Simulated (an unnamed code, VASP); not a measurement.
## HfO2 in VASP and in the unnamed code

```
CELL_PARAMETERS angstrom
0.00000 2.81325 2.55750
2.30175 0.00000 2.55750
2.30175 2.81325 0.00000
ATOMIC_POSITIONS crystal
Hf 0.00000 0.00000 0.00000
O 0.25000 0.25000 0.25000
O 0.75000 0.75000 0.75000
```

Change from the starting cell: strain -0.1000 x Voigt [1, -1, 0, 0, 0, 0], atoms carried along.

Alike in both runs: task single point; functional r2SCAN; k mesh 8 × 8 × 8; occupations gaussian, width 0.05 eV; no spin polarisation.

|  | VASP | unnamed code |
| --- | --- | --- |
| version | VASP 6.6.1 | unnamed code |
| potentials or method | VASP PAW PBE potentials, release 64 (Hf_pv, O) | scalar-relativistic, plane waves, PAW |
| plane-wave cutoff (eV) | 520 | 500 |
| valence electrons in the cell | 22 | 38 |

|  | VASP | unnamed code | unnamed code less VASP |
| --- | --- | --- | --- |
| gap on the k mesh at the Fermi level (eV) | 1.30 | 1.32 | +0.015 |
| least direct gap on the mesh (eV) | 1.73 | 1.74 | +0.015 |
| pressure (GPa) | -8.0 | -4.5 | +3.56 |
| traceless stress, the component that is largest in VASP (GPa) | 50.70 | 50.04 | -0.660 |

VASP's potentials were made for PBE, not for r2SCAN. VASP's potentials hold 22 valence electrons a cell and the unnamed code's 38, so a difference there can come from the potentials and not from the codes.

Neither program's run includes spin-orbit coupling.

Cost of the runs:

- unnamed code: 5.1 s of wall time on 1 thread of an Intel Xeon 6975P-C (Granite Rapids), started by `dft run input.yaml --threads 1 --pin off --max-ram 2560MiB --backend cpu --events-out ev --progress --plain --runs-dir out`.

Each run was timed once on a host shared with other jobs, which can slow it. A time includes anything else that the run computed. The unnamed code was a development build. These times show the scale of the cost.
